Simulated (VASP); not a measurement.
# Ir (Fm-3m) in VASP: single point with PBE

Aim: the single point of Ir with PBE.

Program: VASP 6.6.1. These are calculated values, not measurements. Logs are shortened: lines on timing, memory, paths and dates and some standing lists are left out, and cuts for length are marked.

### Step 1. The cell of the first run

The structure is cubic, space group Fm-3m (No. 225). The conventional cell has a = 3.840 Å, b = 3.840 Å, c = 3.840 Å, α = 90.00°, β = 90.00°, γ = 90.00°. Within 3.6 Å of Ir (site symmetry m-3m) lie 12 Ir at 2.72 Å.

### Step 2. Single point, PBE

The input, INCAR:

```
PREC     = Accurate       # precision mode
ENCUT    = 500            # plane-wave cutoff, eV
EDIFF    = 1E-6           # SCF threshold, eV
ISMEAR   = 0              # smearing method
SIGMA    = 0.05           # smearing width, eV
LREAL    = False          # projectors in reciprocal space
LASPH    = True           # aspherical terms in the spheres
NELM     = 120            # most SCF steps
ALGO     = Normal         # electronic algorithm
ISIF     = 2              # what is computed and relaxed
LWAVE    = False          # write WAVECAR
LCHARG   = True           # write CHGCAR
GGA      = PE             # functional
LELF     = True           # ELF
LVHAR    = True         
NBANDS   = 10             # bands
GGA_COMPAT= False
```

The input, KPOINTS:

```
regular mesh
0
Gamma
  16 16 16
```

The input, POSCAR:

```
Ir
1.0
    0.0000000000      1.9200010851      1.9200010851
    1.9200010851      0.0000000000      1.9200010851
    1.9200010851      1.9200010851      0.0000000000
Ir
1
Direct
    0.0000000000      0.0000000000      0.0000000000
```

Potentials or basis: VASP PAW PBE potentials, release 64 (Ir).

Run with:

```console
$ cat potpaw_PBE.64/Ir/POTCAR > POTCAR
$ mpirun -np 1 vasp_std > vasp.out
```

OUTCAR:

```text
PREC = Accurate
   ENCUT = 500
   EDIFF = 1E-6
   ISMEAR = 0
   LREAL = False
   LASPH = True
   NELM = 120
   ISIF = 2
   GGA = PE

 ion  position               nearest neighbor table
   1  0.000  0.000  0.000-

  LATTYP: Found a face centered cubic cell.
 ALAT       =     3.8400021702

  Lattice vectors:

 A1 = (   0.0000000000,   1.9200010851,   1.9200010851)
 A2 = (   1.9200010851,   0.0000000000,   1.9200010851)
 A3 = (   1.9200010851,   1.9200010851,   0.0000000000)

Analysis of symmetry for initial positions (statically):
=====================================================================
 Subroutine PRICEL returns:
 Original cell was already a primitive cell.

 Routine SETGRP: Setting up the symmetry group for a
 face centered cubic supercell.

 Subroutine GETGRP returns: Found 48 space group operations
 (whereof 48 operations were pure point group operations)
 out of a pool of 48 trial point group operations.

The static configuration has the point symmetry O_h .

Analysis of symmetry for dynamics (positions and initial velocities):
=====================================================================
 Subroutine PRICEL returns:
 Original cell was already a primitive cell.

 Routine SETGRP: Setting up the symmetry group for a
 face centered cubic supercell.

 Subroutine GETGRP returns: Found 48 space group operations
 (whereof 48 operations were pure point group operations)
 out of a pool of 48 trial point group operations.

The dynamic configuration has the point symmetry O_h .

 Subroutine INISYM returns: Found 48 space group operations
 (whereof 48 operations are pure point group operations),
 and found     1 'primitive' translations

----------------------------------------------------------------------------------------

                                     Primitive cell

  volume of cell :      14.1558

  direct lattice vectors                    reciprocal lattice vectors
     0.000000000  1.920001085  1.920001085    -0.260416519  0.260416519  0.260416519
     1.920001085  0.000000000  1.920001085     0.260416519 -0.260416519  0.260416519
     1.920001085  1.920001085  0.000000000     0.260416519  0.260416519 -0.260416519

  length of vectors
     2.715291574  2.715291574  2.715291574     0.451054643  0.451054643  0.451054643

  position of ions in fractional coordinates (direct lattice)
     0.000000000  0.000000000  0.000000000

  ion indices of the primitive-cell ions
[... 73 lines left out ...]
   NELM   =    120;   NELMIN=  2; NELMDL= -5     # of ELM steps
   EDIFF  = 0.1E-05   stopping-criterion for ELM
   LREAL  =      F    real-space projection
   EDIFFG = 0.1E-04   stopping-criterion for IOM
   NSW    =      0    number of steps for IOM
   IBRION =     -1    ionic relax: 0-MD 1-quasi-New 2-CG
   NFREE  =      0    steps in history (QN), initial steepest desc. (CG)
   ISIF   =      2    stress and relaxation
   ISYM   =      2    0-nonsym 1-usesym 2-fastsym
   POTIM  = 0.5000    time-step for ionic-motion
   TEBEG  =    0.0;   TEEND  =   0.0 temperature during run
   PSTRESS=    0.0 pullay stress
   NELECT =       9.0000    total number of electrons
   NUPDOWN=      -1.0000    fix difference up-down
   EMIN   =  10.00;   EMAX   =-10.00  energy-range for DOS
   EFERMI =   0.00;   METHOD = LEGACY
   ISMEAR =     0;   SIGMA  =   0.05  broadening in eV -4-tet -1-fermi 0-gaus
   EFERMI_NEDOS =   21; number of points for ismear=-14 and -15
   IALGO  =     38    algorithm
   IMIX   =      4    mixing-type and parameters
     AMIX     =   0.40;   BMIX     =  1.00
     AMIX_MAG =   1.60;   BMIX_MAG =  1.00
  volume/ion in A,a.u.               =      14.16        95.53
  Fermi-wavevector in a.u.,A,eV,Ry     =   1.407702  2.660172 26.961660  1.981626
  Thomas-Fermi vector in A             =   2.529935
   LORBIT       =      0    0 simple, 1 ext, 2 COOP (PROOUT), +10 PAW based schemes
   GGA     = PE    functional components
   LHFCALC =     F    Hartree Fock is set to
   AEXX    =    0.0000 exact exchange contribution
   IVDW    =     0    specifies the selected vdW correction
   LEPSILON=     F    determine dielectric tensor
   LRPA    =     F    only Hartree local field effects (RPA)
 non-spin polarized calculation
 Gauss-broadening in eV      SIGMA  =   0.05
  energy-cutoff  :      500.00
  volume of cell :       14.16
 maximum number of plane-waves:       370
   NGX =  9   NGY =  9   NGZ =  9

 number of electron       9.0000000 magnetization

 Free energy of the ion-electron system (eV)
  ---------------------------------------------------
  ext. energy  EPLUGINS =         0.00000000
  ---------------------------------------------------
  free energy    TOTEN  =        -8.83046666 eV

  energy without entropy =       -8.82871122  energy(sigma->0) =       -8.82958894

 E-fermi :  10.3876     XC(G=0): -13.9833

 val. band max:       10.3871534917   @ k =   0.3125   0.2500   0.0625
 cond. band min:      10.3944965805   @ k =   0.3750   0.0625   0.0000
 fundamental gap:      0.0073430888
 Fermi energy:        10.3875784351

 k-point     1 :       0.0000    0.0000    0.0000
  band No.  band energies     occupation
      1      -0.7176      2.00000
      2       6.5187      2.00000
      3       6.5187      2.00000
      4       6.5187      2.00000
      5       9.2066      2.00000
      6       9.2066      2.00000
      7      24.7205      0.00000
      8      30.3047      0.00000
      9      30.3047      0.00000
     10      30.3047      0.00000
[... 287 lines left out ...]
 k-point    24 :      -0.0625    0.0625    0.0000
  band No.  band energies     occupation
      1      -0.2609      2.00000
      2       6.2584      2.00000
      3       6.6990      2.00000
      4       6.7515      2.00000
      5       8.9497      2.00000
      6       9.2326      2.00000
      7      25.4960      0.00000
      8      28.5742      0.00000
      9      30.4784      0.00000
     10      31.3250      0.00000

 [... further k-points ...]
[... 5 lines left out ...]
  --------------------------------------------------------------------------------------
  -------------------------------------------------------------------------------------
  Total        0.8518068      0.8518068      0.8518068      0.0000000     -0.0000000     -0.0000000
  in kB       96.4089263     96.4089263     96.4089263      0.0000000     -0.0000000     -0.0000000
  external PRESSURE =      96.4089263 kB  Pullay stress =       0.0000000 kB

 VOLUME and BASIS-vectors are now :
 -----------------------------------------------------------------------------
  energy-cutoff  :      500.00
  volume of cell :       14.16
      direct lattice vectors                 reciprocal lattice vectors
     0.000000000  1.920001085  1.920001085    -0.260416519  0.260416519  0.260416519
     1.920001085  0.000000000  1.920001085     0.260416519 -0.260416519  0.260416519
     1.920001085  1.920001085  0.000000000     0.260416519  0.260416519 -0.260416519

 POSITION                                       TOTAL-FORCE (eV/Angst)
 -----------------------------------------------------------------------------------
      0.00000      0.00000      0.00000        -0.000000     -0.000000     -0.000000
 -----------------------------------------------------------------------------------
    total drift:                                0.000000      0.000000      0.000000

  FREE ENERGIE OF THE ION-ELECTRON SYSTEM (eV)
  ---------------------------------------------------
  free  energy   TOTEN  =        -8.8304666623 eV

  energy  without entropy=       -8.8287112231  energy(sigma->0) =       -8.82958894
```

OSZICAR:

```text
N       E                     dE             d eps       ncg     rms          rms(c)
DAV:   1     0.469520478260E+02    0.46952E+02   -0.43062E+03  2956   0.797E+02
DAV:   2    -0.849512916774E+01   -0.55447E+02   -0.52456E+02  2982   0.194E+02
DAV:   3    -0.937256138085E+01   -0.87743E+00   -0.87479E+00  3356   0.297E+01
DAV:   4    -0.938070049344E+01   -0.81391E-02   -0.81373E-02  3278   0.268E+00
DAV:   5    -0.938085750412E+01   -0.15701E-03   -0.15701E-03  3308   0.356E-01    0.153E+01
DAV:   6    -0.892156605785E+01    0.45929E+00   -0.79318E-01  3252   0.109E+01    0.629E+00
DAV:   7    -0.883653115241E+01    0.85035E-01   -0.25905E-01  3474   0.575E+00    0.150E+00
DAV:   8    -0.883366721686E+01    0.28639E-02   -0.20726E-03  3126   0.488E-01    0.107E+00
DAV:   9    -0.883046061295E+01    0.32066E-02   -0.21593E-03  3296   0.649E-01    0.201E-02
DAV:  10    -0.883046535443E+01   -0.47415E-05   -0.12829E-05  4030   0.349E-02    0.218E-02
DAV:  11    -0.883046668032E+01   -0.13259E-05   -0.88564E-07  2160   0.105E-02    0.831E-04
DAV:  12    -0.883046666234E+01    0.17983E-07   -0.30699E-08  1552   0.196E-03
   1 F= -.88304667E+01 E0= -.88295889E+01  d E =-.175544E-02
```

It took 21 s on 1 thread of Intel Xeon 8481C, shared host; peak memory 0.14 GiB.

Results:

| Quantity | Value |
| --- | --- |
| Free energy | -8.8305 eV |
| Pressure | 9.6 GPa |
| Band gap on the k mesh | zero (an odd number of electrons rules out a gap without spin polarisation) |

Caveat: the cell stands under pressure; spin-orbit coupling is left out, which moves the levels of the heavy elements.
